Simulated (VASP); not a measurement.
The system is Mn3PdN.

```
Mn Pd N
1.0
     3.97900    0.00000    0.00000
     0.00000    3.97900    0.00000
     0.00000    0.00000    3.97900
Mn Pd N
3 1 1
Direct
  0.00000 0.50000 0.50000
  0.50000 0.00000 0.50000
  0.50000 0.50000 0.00000
  0.00000 0.00000 0.00000
  0.50000 0.50000 0.50000
```

Base run:

* Program: VASP 6.6.1
* Functional: LDA
* Potentials or basis: VASP PAW LDA potentials, release 64 (Mn_pv, Pd, N)
* Cutoff: 600 eV
* k mesh: 5 × 5 × 5
* Occupations: fermi-dirac, width 0.15 eV
* Spin: collinear spin, ferromagnetic start
* Starting moments: [5.2, 5.2, 5.2, 0.0, 0.0] μB
* Hubbard terms: Mn d U = 3.0 eV

Its results: pressure -2.6 GPa; net moment 11.67 μB per cell; site moments Mn +3.77; Pd +0.19; N -0.11 μB.

**Question.** The run is repeated on the same cell with these changes: hubbard terms from Mn d U = 3.0 eV to Mn d U = 5.0 eV. What comes out?

**Answer.** Pressure 4.8 GPa; net moment 12.20 μB per cell; site moments Mn +4.02; Pd +0.10; N -0.16 μB.

Caveats: the run started ferromagnetic, and an antiferromagnetic order may lie lower in energy; the cell stands under pressure (at least some runs).

Time and hardware: of two timed runs behind this (LDA+U single point; inputs of 5 atoms), the shorter took 45 s of wall time and the longer 50 s, on one MPI rank of Intel Xeon 8481C. Launch command: `mpirun -np 1 vasp_std > vasp.out`. The hosts were shared, so the times are rough.
